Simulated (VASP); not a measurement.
Wanted: the native input for a VASP 6.6.1 run.

| Quantity | Value |
| --- | --- |
| Task | single point |
| Functional | revPBE |
| Dispersion | D4 |
| Potentials or basis | VASP PAW PBE potentials, release 64 (Y_sv, N) |
| Cutoff | 600 eV |
| k mesh | 9 × 9 × 9 |
| Occupations | fermi-dirac, width 0.05 eV |
| Spin | no spin polarisation |
| Dipole correction | no |
| Further INCAR settings | ALGO = Normal; EDIFF = 1e-06; NBANDS = 15 |

The structure of YN lies in POSCAR:

```
YN
1.0
    0.0000000000      2.4314612726      2.4314612726
    2.4314612726      0.0000000000      2.4314612726
    2.4314612726      2.4314612726      0.0000000000
Y N
1 1
Direct
    0.0000000000      0.0000000000      0.0000000000
    0.5000000000      0.5000000000      0.5000000000
```

The input as run:

INCAR

```
SYSTEM = YN
PREC = Accurate
ENCUT = 600
EDIFF = 1E-6
ISMEAR = -1
SIGMA = 0.05
LREAL = .FALSE.
LASPH = .TRUE.
NELM = 120
ALGO = Normal
ISIF = 2
LWAVE = .FALSE.
LCHARG = .TRUE.
GGA = RE
IVDW = 13
LELF = .TRUE.
LVHAR = .TRUE.
NBANDS = 15
GGA_COMPAT = .FALSE.
```

KPOINTS

```
regular mesh
0
G
  9 9 9
  0 0 0
```

Potentials or basis: VASP PAW PBE potentials, release 64 (Y_sv, N).

Launch:

```bash
$ cat potpaw_PBE.64/Y_sv/POTCAR potpaw_PBE.64/N/POTCAR > POTCAR
$ mpirun -np 1 vasp_std > vasp.out
```

It gave:

The pressure is -0.3 GPa. The band gap on the k mesh is 0.26 eV (least direct gap 0.65 eV). The dispersion energy per atom is -0.505 eV.

Caveat: the PAW data sets were made with another functional, which shifts forces and pressure a little; an odd mesh through Γ misses points on the zone boundary, where band edges can lie.

Run time: 15 s on 1 thread of Intel(R) Xeon(R) 6975P-C (Granite Rapids), with other jobs on the host, peak memory 0.18 GiB.
